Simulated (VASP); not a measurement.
# KBr (Fm-3m) in VASP: further runs

Aim: see how the results for KBr move with the level of theory and the settings. Levels: PBEsol, r2SCAN. Tasks: elastic constants, dielectric tensor.

All numbers are computed with VASP 6.6.1; they aren't measurements. Logs are shortened: lines on timing, memory, paths and dates and some standing lists are left out, and cuts for length are marked.

### 1 The cell of the first run

It takes space group Fm-3m (No. 225, cubic). The conventional cell has a = 6.600 Å, b = 6.600 Å, c = 6.600 Å, α = 90.00°, β = 90.00°, γ = 90.00°. Within 4.3 Å of Br (site symmetry m-3m) lie 6 K at 3.30 Å. K (site symmetry m-3m) has 6 Br at 3.30 Å within 4.3 Å.

### 2 Elastic constants, PBEsol

The input, INCAR:

```
ALGO = Normal
EDIFF = 1E-8
ENCUT = 600
GGA = PS
IBRION = 6
ISIF = 3
ISMEAR = 0
LASPH = T
LCHARG = F
LREAL = F
LWAVE = F
NBANDS = 15
NELM = 60
NFREE = 2
NSW = 1
POTIM = 0.015
PREC = Accurate
SIGMA = 0.01
```

The input, KPOINTS:

```
k-points
0
Gamma
  6 6 6
```

The input, POSCAR:

```
KBr
1.0
    0.0000000000      3.3000000000      3.3000000000
    3.3000000000      0.0000000000      3.3000000000
    3.3000000000      3.3000000000      0.0000000000
Br K
1 1
Direct
    0.5000000000      0.5000000000      0.5000000000
    0.0000000000      0.0000000000      0.0000000000
```

Potentials or basis: VASP PAW PBE potentials, release 64 (Br, K_sv).

Command:

```sh
$ cat potpaw_PBE.64/Br/POTCAR potpaw_PBE.64/K_sv/POTCAR > POTCAR
$ mpirun -np 1 vasp_std > vasp.out
```

OUTCAR:

```text
EDIFF = 1E-8
   ENCUT = 600
   GGA = PS
   IBRION = 6
   ISIF = 3
   ISMEAR = 0
   LASPH = T
   LREAL = F
   NELM = 60
   NFREE = 2
   NSW = 1
   POTIM = 0.015
   PREC = Accurate

 ion  position               nearest neighbor table
   1  0.500  0.500  0.500-   2 3.30   2 3.30   2 3.30   2 3.30   2 3.30   2 3.30
   2  0.000  0.000  0.000-   1 3.30   1 3.30   1 3.30   1 3.30   1 3.30   1 3.30

  LATTYP: Found a face centered cubic cell.
 ALAT       =     6.6000000000

  Lattice vectors:

 A1 = (   0.0000000000,   3.3000000000,   3.3000000000)
 A2 = (   3.3000000000,   0.0000000000,   3.3000000000)
 A3 = (   3.3000000000,   3.3000000000,   0.0000000000)

Analysis of symmetry for initial positions (statically):
=====================================================================
 Subroutine PRICEL returns:
 Original cell was already a primitive cell.

 Routine SETGRP: Setting up the symmetry group for a
 face centered cubic supercell.

 Subroutine GETGRP returns: Found 48 space group operations
 (whereof 48 operations were pure point group operations)
 out of a pool of 48 trial point group operations.

The static configuration has the point symmetry O_h .

Analysis of symmetry for dynamics (positions and initial velocities):
=====================================================================
 Subroutine PRICEL returns:
 Original cell was already a primitive cell.

 Routine SETGRP: Setting up the symmetry group for a
 face centered cubic supercell.

 Subroutine GETGRP returns: Found 48 space group operations
 (whereof 48 operations were pure point group operations)
 out of a pool of 48 trial point group operations.

The dynamic configuration has the point symmetry O_h .

 Subroutine INISYM returns: Found 48 space group operations
 (whereof 48 operations are pure point group operations),
 and found     1 'primitive' translations

[... 349 lines left out ...]
     14       6.5410      0.00000
[... 401 lines left out ...]
      2     -14.1709      2.00000
      3     -13.0484      2.00000
      4     -12.9998      2.00000
      5     -12.8680      2.00000
      6      -2.6409      2.00000
      7      -2.4522      2.00000
      8      -2.1785      2.00000
      9       5.0207      0.00000
     10       6.1096      0.00000
     11       6.6326      0.00000
     12       7.2092      0.00000
     13       7.9333      0.00000
     14       8.5750      0.00000
     15       9.5561      0.00000

 [... further k-points ...]
[... 5 lines left out ...]
  --------------------------------------------------------------------------------------
  -------------------------------------------------------------------------------------
  Total       -0.1221901     -0.1241979     -0.1241979     -0.0000000      0.0000000      0.0000000
  in kB       -2.7237979     -2.7685551     -2.7685551     -0.0000000      0.0000000      0.0000000
  external PRESSURE =      -2.7536360 kB  Pullay stress =       0.0000000 kB
[... 17 lines left out ...]
  FREE ENERGIE OF THE ION-ELECTRON SYSTEM (eV)
  ---------------------------------------------------
  free  energy   TOTEN  =        -6.4587339340 eV

  energy  without entropy=       -6.4587339340  energy(sigma->0) =       -6.45873393

 INTERNAL STRAIN TENSORS FROM STRAINED CELLS
 ============================================

 INTERNAL STRAIN TENSOR FOR ION    1 for displacements in x,y,z  (eV/Angst):
          X           Y           Z          XY          YZ          ZX
  --------------------------------------------------------------------------------
  x     0.00000     0.00000    -0.00000     0.00000     0.00000    -0.00000
  y    -0.00000    -0.00000     0.00000     0.00000     0.00000     0.00000
  z     0.00000    -0.00000    -0.00000    -0.00000    -0.00000    -0.00000

 INTERNAL STRAIN TENSORS FROM DISPLACED ATOMS
 ============================================

 INTERNAL STRAIN TENSOR FOR ION    1 for displacements in x,y,z  (eV/Angst):
          X           Y           Z          XY          YZ          ZX
  --------------------------------------------------------------------------------
  x     0.00000     0.00000     0.00000     0.00000     0.00000     0.00000
  y     0.00000     0.00000     0.00000     0.00000     0.00000     0.00000
  z     0.00000     0.00000     0.00000     0.00000     0.00000     0.00000

 INTERNAL STRAIN TENSOR FOR ION    2 for displacements in x,y,z  (eV/Angst):
          X           Y           Z          XY          YZ          ZX
  --------------------------------------------------------------------------------
  x     0.00000     0.00000     0.00000     0.00000     0.00000     0.00000
  y     0.00000     0.00000     0.00000     0.00000     0.00000     0.00000
  z     0.00000     0.00000     0.00000     0.00000     0.00000     0.00000

 Eigenvectors and eigenvalues of the dynamical matrix
 ----------------------------------------------------

   1 f  =    3.193409 THz    20.064780 2PiTHz  106.520657 cm-1    13.206872 meV
             X         Y         Z           dx          dy          dz
      3.300000  3.300000  3.300000     0.000000   -0.572732    0.000000
      0.000000  0.000000  0.000000     0.000000    0.819743    0.000000
[... 21 lines left out ...]
   6 f/i=    0.001793 THz     0.011267 2PiTHz    0.059817 cm-1     0.007416 meV
             X         Y         Z           dx          dy          dz
      3.300000  3.300000  3.300000    -0.018962   -0.819523    0.000000
      0.000000  0.000000  0.000000    -0.013248   -0.572579    0.000000

--------------------------------------------------------------------------------------------------------

 ELASTIC MODULI CONTR FROM IONIC RELAXATION (kBar)
 Direction    XX          YY          ZZ          XY          YZ          ZX
 --------------------------------------------------------------------------------
 XX           0.0000      0.0000      0.0000      0.0000      0.0000      0.0000
 YY           0.0000      0.0000      0.0000      0.0000      0.0000      0.0000
 ZZ           0.0000      0.0000      0.0000      0.0000      0.0000      0.0000
 XY           0.0000      0.0000      0.0000      0.0000      0.0000      0.0000
 YZ           0.0000      0.0000      0.0000      0.0000      0.0000      0.0000
 ZX           0.0000      0.0000      0.0000      0.0000      0.0000      0.0000
 --------------------------------------------------------------------------------

 TOTAL ELASTIC MODULI (kBar)
 Direction    XX          YY          ZZ          XY          YZ          ZX
 --------------------------------------------------------------------------------
 XX         335.0611     47.4867     47.4867      0.0000      0.0000      0.0000
 YY          47.4867    335.0611     47.4867      0.0000     -0.0000     -0.0000
 ZZ          47.4867     47.4867    335.0611      0.0000      0.0000      0.0000
 XY           0.0000      0.0000      0.0000     51.0697      0.0000     -0.0000
 YZ           0.0000     -0.0000      0.0000      0.0000     51.0697      0.0000
 ZX           0.0000     -0.0000      0.0000     -0.0000      0.0000     51.0697
 --------------------------------------------------------------------------------
```

Run time: 5.6 min. Hardware: 1 thread of Intel Xeon 6975P-C (Granite Rapids), shared host; peak memory 0.34 GiB.

What came out:

```
Elastic constants C11, C12, C44                         : 33, 4, 5 GPa
Voigt bulk modulus                                      : 14 GPa
Highest phonon frequency at Γ, LO-TO splitting left out : 107 cm⁻¹
```

Phonon frequencies in cm⁻¹ (negative: imaginary):
```tsv
q point	frequencies
(0.000, 0.000, 0.000)	0 0 0 107 107 107
```

Elastic tensor in Voigt notation (GPa, in the Cartesian axes of the cell as first typed):
```
33  4  4  0  0  0
 4 33  4  0  0  0
 4  4 33  0  0  0
 0  0  0  5  0  0
 0  0  0  0  5  0
 0  0  0  0  0  5
```

Clamped-ion elastic tensor (GPa):
```
33  4  4  0  0  0
 4 33  4  0  0  0
 4  4 33  0  0  0
 0  0  0  5  0  0
 0  0  0  0  5  0
 0  0  0  0  0  5
```

Pressure term: the cell is under a tension of 0.28 GPa (a pressure of −0.28 GPa), the mean of the first three numbers on OUTCAR's first "in kB" line. That line isn't among those quoted here. By convention, VASP's IBRION = 6 tables give the curvature of the energy in logarithmic strain, while the moduli and stability follow from the slopes of stress against strain. In a stressed cell the two differ by the pressure in the nine constants of the upper-left block (C11, C12, …, C33). So 0.28 GPa was taken from those nine, and the others, such as C44, are unchanged. That makes C11 33 GPa in place of 34. The table in the OUTCAR excerpt is as VASP printed it.

Caveat: the PAW data sets were made with another functional, which shifts forces and pressure a little.

### 3 Dielectric tensor, r2SCAN

The input, INCAR:

```
SYSTEM = KBr
  PREC = Accurate
  ENCUT = 520
  EDIFF = 1E-8
  ISMEAR = 0
  SIGMA = 0.01
  LREAL = .False.
  LASPH = .True.
  NELM = 100
  ALGO = Normal
  ISIF = 2
  LWAVE = .False.
  LCHARG = .False.
  METAGGA = R2SCAN
  LMIXTAU = .True.
  LCALCEPS = .True.
```

The input, KPOINTS:

```
Automatic mesh
0
Gamma
  7 7 7
  0 0 0
```

POSCAR is that of step 2.

Potentials or basis: VASP PAW PBE potentials, release 64 (Br, K_sv).

Command:

```sh
$ cat potpaw_PBE.64/Br/POTCAR potpaw_PBE.64/K_sv/POTCAR > POTCAR
$ mpirun -np 1 vasp_std > vasp.out
```

OUTCAR:

```text
SYSTEM = KBr
   PREC = Accurate
   ENCUT = 520
   EDIFF = 1E-8
   ISMEAR = 0
   LREAL = .False.
   LASPH = .True.
   NELM = 100
   ISIF = 2
   METAGGA = R2SCAN

 ion  position               nearest neighbor table
   1  0.500  0.500  0.500-   2 3.30   2 3.30   2 3.30   2 3.30   2 3.30   2 3.30
   2  0.000  0.000  0.000-   1 3.30   1 3.30   1 3.30   1 3.30   1 3.30   1 3.30

  LATTYP: Found a face centered cubic cell.
 ALAT       =     6.6000000000

  Lattice vectors:

 A1 = (   0.0000000000,   3.3000000000,   3.3000000000)
 A2 = (   3.3000000000,   0.0000000000,   3.3000000000)
 A3 = (   3.3000000000,   3.3000000000,   0.0000000000)

Analysis of symmetry for initial positions (statically):
=====================================================================
 Subroutine PRICEL returns:
 Original cell was already a primitive cell.

 Routine SETGRP: Setting up the symmetry group for a
 face centered cubic supercell.

 Subroutine GETGRP returns: Found 48 space group operations
 (whereof 48 operations were pure point group operations)
 out of a pool of 48 trial point group operations.

The static configuration has the point symmetry O_h .

Analysis of symmetry for dynamics (positions and initial velocities):
=====================================================================
 Subroutine PRICEL returns:
 Original cell was already a primitive cell.

 Routine SETGRP: Setting up the symmetry group for a
 face centered cubic supercell.

 Subroutine GETGRP returns: Found 48 space group operations
 (whereof 48 operations were pure point group operations)
 out of a pool of 48 trial point group operations.

The dynamic configuration has the point symmetry O_h .
[... 502 lines left out ...]
      4     -13.7403      2.00000
      5     -13.5797      2.00000
      6      -2.9273      2.00000
      7      -2.3551      2.00000
      8      -2.3551      2.00000
      9   10000.0000      0.00000
     10   10000.0000      0.00000
     11   10000.0000      0.00000
     12   10000.0000      0.00000

 [... further k-points ...]

------------------------ aborting loop because EDIFF is reached ----------------------------------------

            Ionic dipole moment: p[ion]=(   -23.10000   -23.10000   -23.10000 ) |e| Angst

 Total electronic dipole moment: p[elc]=(     0.00000     0.00000     0.00572 ) |e| Angst

 MACROSCOPIC STATIC DIELECTRIC TENSOR (including local field effects)
 ------------------------------------------------------
           2.440016    -0.000000     0.000000
           0.000000     2.440016     0.000000
          -0.000000    -0.000000     2.440016
 ------------------------------------------------------

 PIEZOELECTRIC TENSOR (including local field effects) (e Angst)
          XX          YY          ZZ          XY          YZ          ZX
  --------------------------------------------------------------------------------
  x     0.00000     0.00000     0.00000     0.00000     0.00000     0.00000
  y     0.00000     0.00000     0.00000     0.00000     0.00000     0.00000
  z     0.00000     0.00000     0.00000     0.00000     0.00000     0.00000

 PIEZOELECTRIC TENSOR (including local field effects) (C/m^2)
          XX          YY          ZZ          XY          YZ          ZX
  --------------------------------------------------------------------------------
  x     0.00000     0.00000     0.00000     0.00000     0.00000     0.00000
  y     0.00000     0.00000     0.00000     0.00000     0.00000     0.00000
  z     0.00000     0.00000     0.00000     0.00000     0.00000     0.00000

 BORN EFFECTIVE CHARGES (including local field effects) (in |e|, cummulative output)
 ---------------------------------------------------------------------------------
 ion    1
    1    -1.08600     0.00000    -0.00000
    2     0.00000    -1.08600     0.00000
    3     0.00000     0.00000    -1.08600
 ion    2
    1     1.08600    -0.00000     0.00000
    2     0.00000     1.08600     0.00000
    3    -0.00000    -0.00000     1.08600

  FORCE on cell =-STRESS in cart. coord.  units (eV):
  Direction    XX          YY          ZZ          XY          YZ          ZX
  --------------------------------------------------------------------------------------
  -------------------------------------------------------------------------------------
  Total        0.0279254      0.0279254      0.0279254     -0.0000000      0.0000000     -0.0000000
  in kB        0.6224978      0.6224978      0.6224978     -0.0000000      0.0000000     -0.0000000
  external PRESSURE =       0.6224978 kB  Pullay stress =       0.0000000 kB

 VOLUME and BASIS-vectors are now :
 -----------------------------------------------------------------------------
  energy-cutoff  :      520.00
  volume of cell :       71.87
      direct lattice vectors                 reciprocal lattice vectors
     0.000000000  3.300000000  3.300000000    -0.151515152  0.151515152  0.151515152
     3.300000000  0.000000000  3.300000000     0.151515152 -0.151515152  0.151515152
     3.300000000  3.300000000  0.000000000     0.151515152  0.151515152 -0.151515152

 POSITION                                       TOTAL-FORCE (eV/Angst)
 -----------------------------------------------------------------------------------
      3.30000      3.30000      3.30000         0.000000      0.000000     -0.000000
      0.00000      0.00000      0.00000        -0.000000      0.000000      0.000000
 -----------------------------------------------------------------------------------
    total drift:                                0.000000      0.000000      0.000000

  FREE ENERGIE OF THE ION-ELECTRON SYSTEM (eV)
  ---------------------------------------------------
  free  energy   TOTEN  =       -23.2486242917 eV

  energy  without entropy=      -23.2486242917  energy(sigma->0) =      -23.24862429
```

OSZICAR:

```text
N       E                     dE             d eps       ncg     rms          rms(c)
DAV:   1     0.827082528654E+02    0.82708E+02   -0.71938E+03   480   0.120E+03
DAV:   2    -0.207390654090E+02   -0.10345E+03   -0.96645E+02   612   0.281E+02
DAV:   3    -0.267466072304E+02   -0.60075E+01   -0.59775E+01   620   0.609E+01
[... 12 lines left out ...]
DMP:   9    -0.232486241546E+02   -0.12189E-06   -0.94035E-07  1200   0.210E-06   0.492E-07
DMP:  10    -0.232486242051E+02   -0.50464E-07   -0.61017E-07  1200   0.143E-06   0.177E-07
DMP:  11    -0.232486242446E+02   -0.39517E-07   -0.40158E-07  1200   0.769E-07   0.452E-07
DMP:  12    -0.232486242705E+02   -0.25870E-07   -0.19670E-07  1200   0.347E-07   0.278E-07
DMP:  13    -0.232486242831E+02   -0.12614E-07   -0.11911E-07  1200   0.226E-07   0.138E-07
DMP:  14    -0.232486242917E+02   -0.85920E-08   -0.76510E-08  1200   0.124E-07   0.129E-07
   1 F= -.23248624E+02 E0= -.23248624E+02  d E =-.259326E-42
```

stdout:

```text
POSCAR found type information on POSCAR BrK
 POSCAR found :  2 types and       2 ions
 scaLAPACK will be used
 -----------------------------------------------------------------------------
[... 104 lines left out ...]
 p_tot=( -0.231E+02 -0.231E+02 -0.231E+02 )
dp_tot=(  0.881E-07  0.912E-07  0.573E-02 )  diag[e(oo)]=(    ---      ---    2.44342 )
 p_tot=( -0.231E+02 -0.231E+02 -0.231E+02 )
dp_tot=(  0.881E-07  0.911E-07  0.571E-02 )  diag[e(oo)]=(    ---      ---    2.43843 )
 p_tot=( -0.231E+02 -0.231E+02 -0.231E+02 )
dp_tot=(  0.853E-07  0.883E-07  0.571E-02 )  diag[e(oo)]=(    ---      ---    2.43761 )
 final diagonalization full
 p_tot=( -0.231E+02 -0.231E+02 -0.231E+02 )
dp_tot=(  0.829E-07  0.859E-07  0.572E-02 )  diag[e(oo)]=(    ---      ---    2.44002 )
```

It took 26 min on 1 thread of Intel Xeon 6975P-C (Granite Rapids), shared host; peak memory 0.54 GiB.

What came out:

| Quantity | Value |
| --- | --- |
| Band gap on the k mesh | 5.08 eV |
| Electronic dielectric tensor (diagonal) | 2.44 |
| Born charges (mean of the diagonal) | Br -1.09; K +1.09 e |

Electronic dielectric tensor:
```
2.44 0.00 0.00
0.00 2.44 0.00
0.00 0.00 2.44
```

Born effective charge tensors (e):
atom 1, Br
```
-1.09  0.00  0.00
 0.00 -1.09  0.00
 0.00  0.00 -1.09
```
atom 2, K
```
1.09 0.00 0.00
0.00 1.09 0.00
0.00 0.00 1.09
```

Dipole moments of the cell (e·Å, modulo the quantum): ionic -23.100, -23.100, -23.100; electronic 0.000, 0.000, 0.006

Caveat: the PAW data sets were made with another functional, which shifts forces and pressure a little; an odd mesh through Γ misses points on the zone boundary, where band edges can lie.
